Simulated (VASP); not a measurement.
Here is a VASP 6.6.1 calculation.

Contents of INCAR:

```
SYSTEM = BaReF4
  PREC = Accurate
  ENCUT = 600
  EDIFF = 1E-6
  ISMEAR = -1
  SIGMA = 0.1
  LREAL = .FALSE.
  LASPH = .TRUE.
  NELM = 120
  ALGO = Normal
  ISIF = 2
  LWAVE = .FALSE.
  LCHARG = .FALSE.
  GGA = PE
  NBANDS = 57
  GGA_COMPAT = .FALSE.
```

Contents of KPOINTS:

```
regular mesh
0
G
  4 4 4
  0 0 0
```

The input POSCAR:

```
BaReF4
1.0
    0.0000000000      5.9890828522      0.0000002250
    5.9890828522      0.0000000000      0.0000002250
    2.9945416315      2.9945416315     -5.4681564690
Ba Re F
2 2 8
Direct
    0.8750000000      0.6250000000      0.7500000000
    0.1250000000      0.3750000000      0.2500000000
    0.3750000000      0.1250000000      0.7500000000
    0.6250000000      0.8750000000      0.2500000000
    0.2208555447      0.3981916910      0.8161549487
    0.8981916910      0.9629895065      0.3161549487
    0.4629895065      0.7856533602      0.8161549487
    0.2856533602      0.7208555447      0.3161549487
    0.7791444553      0.6018083090      0.1838450513
    0.1018083090      0.0370104935      0.6838450513
    0.5370104935      0.2143466398      0.1838450513
    0.7143466398      0.2791444553      0.6838450513
```

Potentials or basis: VASP PAW PBE potentials, release 64 (Ba_sv, Re, F).

Run with:

```console
$ cat potpaw_PBE.64/Ba_sv/POTCAR potpaw_PBE.64/Re/POTCAR potpaw_PBE.64/F/POTCAR > POTCAR
$ mpirun -np 1 vasp_std > vasp.out
```

(1) Estimate the largest force.

(2) What does it give for the band gap on the k mesh?

(3) Estimate the pressure.

Results:

(1) 0.116 eV/Å.

(2) zero (bands 45 and 46 overlap by 0.21 eV).

(3) 6.3 GPa.

Caveat: the cell stands under pressure; spin-orbit coupling is left out, which moves the levels of the heavy elements.

Cost: the PBE single point behind this (12 atoms in its input) took 5 min on one MPI rank of Intel Xeon 8481C. The host was shared with other jobs, which can slow a run.
